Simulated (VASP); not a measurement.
# SiC: single point with r2SCAN

The system is SiC.

```xyz
2
Lattice="0.0082 2.1740 2.1740 2.1822 0.0000 2.1822 2.1740 2.1740 0.0082" Properties=species:S:1:pos:R:3 pbc="T T T"
Si    0.0000    0.0000    0.0000
C     3.2732    3.2610    3.2732
```

This cell differs from its parent crystal: strain +0.0075 x Voigt [0, 0, 0, 0, 1, 0].

- Program: VASP 6.6.1
- Task: single point
- Functional: r2SCAN
- Potentials or basis: VASP PAW PBE potentials, release 64 (Si, C)
- Cutoff: 520 eV
- k mesh: 12 × 12 × 12
- Occupations: gaussian, width 0.05 eV
- Spin: no spin polarisation

| Item | Value |
| --- | --- |
| Pressure | 1.1 GPa |
| Largest force | 0.059 eV/Å |
| Band gap on the k mesh | 1.70 eV (least direct gap 5.00 eV) |

Forces in eV/Å, atoms in the order of the input:
```
Si   0.000 -0.059  0.000
C    0.000  0.059  0.000
```

Stress tensor (GPa, compression positive):
```
 1.15  0.00 -2.17
 0.00  1.14  0.00
-2.17  0.00  1.15
```

Levels at points of the mesh, in eV from the valence-band top:
```csv
k point,band 1,band 2,band 3,band 4,band 5,band 6,band 7,band 8,band 9
"(0.00, 0.00, 0.00)",-16.26,-0.04,-0.02,0.00,6.88,7.79,7.90,7.97,15.23
"(0.50, 0.00, 0.00)",-12.58,-8.87,-1.15,-1.15,5.98,7.68,7.77,10.95,17.49
"(0.00, 0.50, 0.00)",-12.64,-8.89,-1.11,-1.11,6.09,7.75,7.83,10.99,17.47
"(0.50, 0.50, 0.00)",-11.14,-8.09,-3.37,-3.37,1.70,4.83,15.18,15.19,16.08
"(0.50, 0.00, 0.50)",-11.14,-8.09,-3.43,-3.31,1.70,4.83,15.18,15.21,16.07
```

Run time: 4.9 min on 1 thread of AMD EPYC 7R43 64-Core Processor (Zen 3), with other jobs on the host, peak memory 0.15 GiB.

Caveat: the cell differs from its parent crystal (strain +0.0075 x Voigt [0, 0, 0, 0, 1, 0]); the PAW data sets were made with another functional, which shifts forces and pressure a little. A k mesh can miss the band edges.
